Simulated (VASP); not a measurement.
# MnS (I-4m2) in VASP: further runs

Runs on MnS. Level: r2SCAN. Tasks: relaxation of shape and atoms at fixed volume, single point.

Program: VASP 6.6.1. These are calculated values, not measurements. Logs are shortened: lines on timing, memory, paths and dates and some standing lists are left out, and cuts for length are marked.

## Step 1: The cell of the first run

Symmetry: I-4m2, No. 119, tetragonal system. Conventional cell: a = 3.919 Å, b = 3.919 Å, c = 5.434 Å, α = 90.00°, β = 90.00°, γ = 90.00°. Within 3.1 Å of Mn (site symmetry -4m2) lie 4 S at 2.38 Å. Within 3.1 Å of S (site symmetry -4m2) lie 4 Mn at 2.38 Å.

## Step 2: Relaxation of shape and atoms at fixed volume, r2SCAN, collinear spin, antiferromagnetic start (20.87 Å³/atom)

Contents of POSCAR:

```
MnS
1.0
    0.0000000000      2.7712501638     -2.7712501638
    0.0000000000      2.7712501638      2.7712501638
    5.4343437211      0.0000000000      0.0000000000
Mn S
2 2
Direct
    0.0000000000      0.0000000000      0.0000000000
    0.5000000000      0.5000000000      0.5000000000
    0.0000000000      0.5000000000      0.2499999987
    0.5000000000      1.0000000000      0.7500000013
```

Contents of INCAR.step1:

```
PREC = Accurate ; ENCUT = 550
ISMEAR = 0 ; SIGMA = 0.05
LREAL = F ; LASPH = T
NELM = 200 ; ISPIN = 2
MAGMOM = 4.54 -4.54 0 0 ; LMAXMIX = 4
GGA = PE ; ALGO = Normal
EDIFF = 1E-5 ; LWAVE = T
LCHARG = F ; GGA_COMPAT = F
IBRION = 2 ; ISIF = 3
EDIFFG = -0.005 ; NELMIN = 4
NSW = 100 ; KPAR = 4
```

Contents of INCAR.step2:

```
PREC = Accurate ; ENCUT = 550
EDIFF = 1E-7 ; ISMEAR = 0
SIGMA = 0.05 ; LREAL = F
LASPH = T ; NELM = 200
ALGO = Normal ; ISIF = 4
LWAVE = F ; LCHARG = F
ISPIN = 2 ; MAGMOM = 4.54 -4.54 0 0
LORBIT = 11 ; LMAXMIX = 4
METAGGA = R2SCAN ; LMIXTAU = T
IBRION = 2 ; NSW = 60
EDIFFG = -0.01 ; ISTART = 1
GGA_COMPAT = F ; NELMIN = 4
KPAR = 4
```

Contents of KPOINTS:

```
Automatic mesh
0
Gamma
  6 6 4
```

Potentials or basis: VASP PAW PBE potentials, release 64 (Mn_pv, S).

Command:

```bash
$ cat potpaw_PBE.64/Mn_pv/POTCAR potpaw_PBE.64/S/POTCAR > POTCAR
$ cp INCAR.step1 INCAR
$ mpirun -np 4 vasp_std > vasp.out
$ cp INCAR.step2 INCAR
$ mpirun -np 4 vasp_std > vasp.out
```

OUTCAR:

```text
PREC = Accurate
   ENCUT = 550
   EDIFF = 1E-7
   ISMEAR = 0
   LREAL = F
   LASPH = T
   NELM = 200
   ISIF = 4
   ISPIN = 2
   LORBIT = 11
   METAGGA = R2SCAN
   IBRION = 2
   NSW = 60
   EDIFFG = -0.01
   ISTART = 1
   NELMIN = 4

 ion  position               nearest neighbor table
   1  0.000  0.000  0.000-   3 2.38   4 2.38   3 2.38   4 2.38
   2  0.500  0.500  0.500-   3 2.38   4 2.38   4 2.38   3 2.38
   3  0.000  0.500  0.250-   1 2.38   1 2.38   2 2.38   2 2.38
   4  0.500  0.000  0.750-   1 2.38   1 2.38   2 2.38   2 2.38

  LATTYP: Found a simple tetragonal cell.
 ALAT       =     3.9191395664
 C/A-ratio  =     1.3866165338

  Lattice vectors:

 A1 = (   0.0000000000,   2.7712501638,  -2.7712501638)
 A2 = (   0.0000000000,   2.7712501638,   2.7712501638)
 A3 = (   5.4343437211,   0.0000000000,   0.0000000000)

Analysis of symmetry for initial positions (statically):
=====================================================================
 Subroutine PRICEL returns following result:

  LATTYP: Found a body centered tetragonal cell.
 ALAT       =     3.9191395664
 C/A-ratio  =     1.3866165338

  Lattice vectors:

 A1 = (  -2.7171718606,  -2.7712501638,   0.0000000000)
 A2 = (  -2.7171718605,   2.7712501638,   0.0000000000)
 A3 = (   2.7171718606,   0.0000000000,  -2.7712501638)

   2 primitive cells build up your supercell.

 Routine SETGRP: Setting up the symmetry group for a
 simple tetragonal supercell.

 Subroutine GETGRP returns: Found  8 space group operations
 (whereof  8 operations were pure point group operations)
 out of a pool of 16 trial point group operations.

The static configuration has the point symmetry D_2d.

Analysis of symmetry for dynamics (positions and initial velocities):
=====================================================================
 Subroutine PRICEL returns following result:

  LATTYP: Found a body centered tetragonal cell.
 ALAT       =     3.9191395664
 C/A-ratio  =     1.3866165338

  Lattice vectors:

 A1 = (  -2.7171718606,  -2.7712501638,   0.0000000000)
 A2 = (  -2.7171718605,   2.7712501638,   0.0000000000)
 A3 = (   2.7171718606,   0.0000000000,  -2.7712501638)

   2 primitive cells build up your supercell.

 Routine SETGRP: Setting up the symmetry group for a
 simple tetragonal supercell.

 Subroutine GETGRP returns: Found  8 space group operations
 (whereof  8 operations were pure point group operations)
 out of a pool of 16 trial point group operations.

The dynamic configuration has the point symmetry D_2d.

Analysis of structural, dynamic, and magnetic symmetry:
=====================================================================
 Subroutine PRICEL returns following result:

  LATTYP: Found a body centered tetragonal cell.
 ALAT       =     3.9191395664
 C/A-ratio  =     1.3866165338

  Lattice vectors:

 A1 = (  -2.7171718606,  -2.7712501638,   0.0000000000)
 A2 = (  -2.7171718605,   2.7712501638,   0.0000000000)
 A3 = (   2.7171718606,   0.0000000000,  -2.7712501638)

   2 primitive cells build up your supercell.

 Routine SETGRP: Setting up the symmetry group for a
 simple tetragonal supercell.

 Subroutine GETGRP returns: Found  8 space group operations
 (whereof  8 operations were pure point group operations)
 out of a pool of 16 trial point group operations.

The overall configuration has the point symmetry D_2d.

 Subroutine INISYM returns: Found  8 space group operations
 (whereof  8 operations are pure point group operations),
 and found     2 'primitive' translations

----------------------------------------------------------------------------------------

                                     Primitive cell

  volume of cell :      41.7348

  direct lattice vectors                    reciprocal lattice vectors
    -2.717171861 -2.771250164  0.000000000    -0.184014860 -0.180423986 -0.180423986
    -2.717171861  2.771250164  0.000000000    -0.184014860  0.180423986 -0.180423986
     2.717171861  0.000000000 -2.771250164     0.000000000  0.000000000 -0.360847971

  length of vectors
[... 56 lines left out ...]
      6     -42.1836      1.00000
[... 15 lines left out ...]
     22       6.9471      0.00000
     23       6.9825      0.00000

 k-point     2 :       0.1667    0.0000    0.0000
  band No.  band energies     occupation
      1     -48.1503      1.00000
      2     -48.1190      1.00000
      3     -48.1184      1.00000
      4     -42.1951      1.00000
      5     -42.1941      1.00000
      6     -42.1835      1.00000
[... 564 lines left out ...]
 k-point    24 :       0.5000    0.0000    0.5000
  band No.  band energies     occupation
      1     -48.1502      1.00000
      2     -48.1205      1.00000
      3     -48.1183      1.00000
      4     -42.1978      1.00000
      5     -42.1940      1.00000
      6     -42.1832      1.00000
[... 15 lines left out ...]
     22       6.7904      0.00000
     23       7.4050      0.00000

 [... further k-points ...]

 spin component 2

 k-point     1 :       0.0000    0.0000    0.0000
  band No.  band energies     occupation
      1     -48.1504      1.00000
      2     -48.1184      1.00000
      3     -48.1184      1.00000
      4     -42.1942      1.00000
      5     -42.1942      1.00000
      6     -42.1836      1.00000
[... 15 lines left out ...]
     22       6.9471      0.00000
     23       6.9825      0.00000

 k-point     2 :       0.1667    0.0000    0.0000
  band No.  band energies     occupation
      1     -48.1503      1.00000
      2     -48.1190      1.00000
      3     -48.1184      1.00000
      4     -42.1951      1.00000
      5     -42.1941      1.00000
      6     -42.1835      1.00000
[... 564 lines left out ...]
 k-point    24 :       0.5000    0.0000    0.5000
  band No.  band energies     occupation
      1     -48.1502      1.00000
      2     -48.1205      1.00000
      3     -48.1183      1.00000
      4     -42.1978      1.00000
      5     -42.1940      1.00000
      6     -42.1832      1.00000
[... 15 lines left out ...]
     22       6.7904      0.00000
     23       7.4050      0.00000

 [... further k-points ...]

------------------------ aborting loop because EDIFF is reached ----------------------------------------

  FORCE on cell =-STRESS in cart. coord.  units (eV):
  Direction    XX          YY          ZZ          XY          YZ          ZX
  --------------------------------------------------------------------------------------
  -------------------------------------------------------------------------------------
  Total        0.6422753      0.6688710      0.6688710      0.0000000      0.0000000      0.0000000
  in kB       12.3283009     12.8387984     12.8387984      0.0000000      0.0000000      0.0000000
  external PRESSURE =      12.6686326 kB  Pullay stress =       0.0000000 kB

 VOLUME and BASIS-vectors are now :
 -----------------------------------------------------------------------------
  energy-cutoff  :      550.00
  volume of cell :       83.47
      direct lattice vectors                 reciprocal lattice vectors
     0.000000000  2.771250164 -2.771250164     0.000000000  0.180423986 -0.180423986
     0.000000000  2.771250164  2.771250164     0.000000000  0.180423986  0.180423986
     5.434343721  0.000000000  0.000000000     0.184014860  0.000000000  0.000000000

 POSITION                                       TOTAL-FORCE (eV/Angst)
 -----------------------------------------------------------------------------------
      0.00000      0.00000      0.00000        -0.000000     -0.000000      0.000000
      2.71717      2.77125      0.00000         0.000000      0.000000     -0.000000
      1.35859      1.38563      1.38563        -0.000000     -0.000000      0.000000
      4.07576      1.38563     -1.38563        -0.000000     -0.000000      0.000000
 -----------------------------------------------------------------------------------
    total drift:                                0.000000      0.000000      0.000000

  FREE ENERGIE OF THE ION-ELECTRON SYSTEM (eV)
  ---------------------------------------------------
  free  energy   TOTEN  =       -50.1357584173 eV

  energy  without entropy=      -50.1357584173  energy(sigma->0) =      -50.13575842

 reached required accuracy - stopping structural energy minimisation

 total charge

# of ion       s       p       d       tot
------------------------------------------
    1        0.280   6.223   4.924  11.426
    2        0.280   6.223   4.924  11.426
    3        1.302   2.499   0.000   3.801
    4        1.302   2.499   0.000   3.801
--------------------------------------------------
tot          3.163  17.444   9.847  30.455

 magnetization (x)

# of ion       s       p       d       tot
------------------------------------------
    1        0.028   0.048   4.183   4.259
    2       -0.028  -0.048  -4.183  -4.259
    3        0.000   0.000   0.000   0.000
    4        0.000   0.000   0.000   0.000
--------------------------------------------------
tot          0.000   0.000   0.000   0.000
```

Wall time 5.3 min (4 MPI ranks of Intel Xeon Platinum 8488C (Sapphire Rapids), shared host); peak memory 0.29 GiB.

Results:

```yaml
Free_energy: -50.1358 eV
Pressure_after_relaxing: 1.3 GPa
Band_gap_on_the_k_mesh: 2.06 eV
Net_moment: 0.00 μB per cell
Site_moments: Mn +4.26, -4.26; S +0.00 μB
Valence_electrons_inside_the_program's_atomic_spheres: Mn 11.43; S 3.80
```

Final structure:
```cif
data_structure
_symmetry_space_group_name_H-M 'P 1'
_symmetry_Int_Tables_number 1
_cell_length_a 3.9191
_cell_length_b 3.9191
_cell_length_c 5.4343
_cell_angle_alpha 90.000
_cell_angle_beta 90.000
_cell_angle_gamma 90.000
_cell_volume 83.47
loop_
_atom_site_label
_atom_site_type_symbol
_atom_site_fract_x
_atom_site_fract_y
_atom_site_fract_z
_atom_site_occupancy
Mn1 Mn 0.00000 0.00000 0.00000 1
Mn2 Mn 0.50000 0.50000 0.50000 1
S1 S 0.00000 0.50000 0.25000 1
S2 S 0.50000 0.00000 0.75000 1
```

Levels at points of the mesh, in eV from the valence-band top:
Spin up:
| k point | band 15 | band 16 | band 17 | band 18 | band 19 | band 20 | band 21 | band 22 | band 23 |
| --- | --- | --- | --- | --- | --- | --- | --- | --- | --- |
| (0.00, 0.00, 0.00) | -2.45 | -2.16 | -0.72 | -0.11 | -0.11 | 2.48 | 2.94 | 3.14 | 3.17 |
| (0.50, 0.00, 0.00) | -2.42 | -1.64 | -1.48 | -1.00 | -0.44 | 2.78 | 2.95 | 3.14 | 3.31 |
| (0.50, 0.50, 0.00) | -2.25 | -1.87 | -1.87 | -1.83 | -1.29 | 2.06 | 2.06 | 2.48 | 2.99 |
| (0.00, 0.00, 0.50) | -2.44 | -2.26 | -0.74 | 0.00 | 0.00 | 2.81 | 2.93 | 3.60 | 3.91 |
| (0.50, 0.00, 0.50) | -2.43 | -1.61 | -1.27 | -0.30 | -0.17 | 2.77 | 2.91 | 2.98 | 3.60 |
| (0.50, 0.50, 0.50) | -2.24 | -2.19 | -2.19 | -1.98 | -1.44 | 2.41 | 2.41 | 2.90 | 3.10 |
Spin down:
```csv
k point,band 17,band 18,band 19,band 20,band 21,band 22
"(0.00, 0.00, 0.00)",-0.72,-0.11,-0.11,2.48,2.94,3.14
"(0.50, 0.00, 0.00)",-1.48,-1.00,-0.44,2.78,2.95,3.14
"(0.50, 0.50, 0.00)",-1.87,-1.83,-1.29,2.06,2.06,2.48
"(0.00, 0.00, 0.50)",-0.74,0.00,0.00,2.81,2.93,3.60
"(0.50, 0.00, 0.50)",-1.27,-0.30,-0.17,2.77,2.91,2.98
"(0.50, 0.50, 0.50)",-2.19,-1.98,-1.44,2.41,2.41,2.90
```

Caveat: the antiferromagnetic order is the one typed at the start, and another may lie lower; the PAW data sets were made with another functional, which shifts forces and pressure a little.

(Continued in part 2 of 2.)
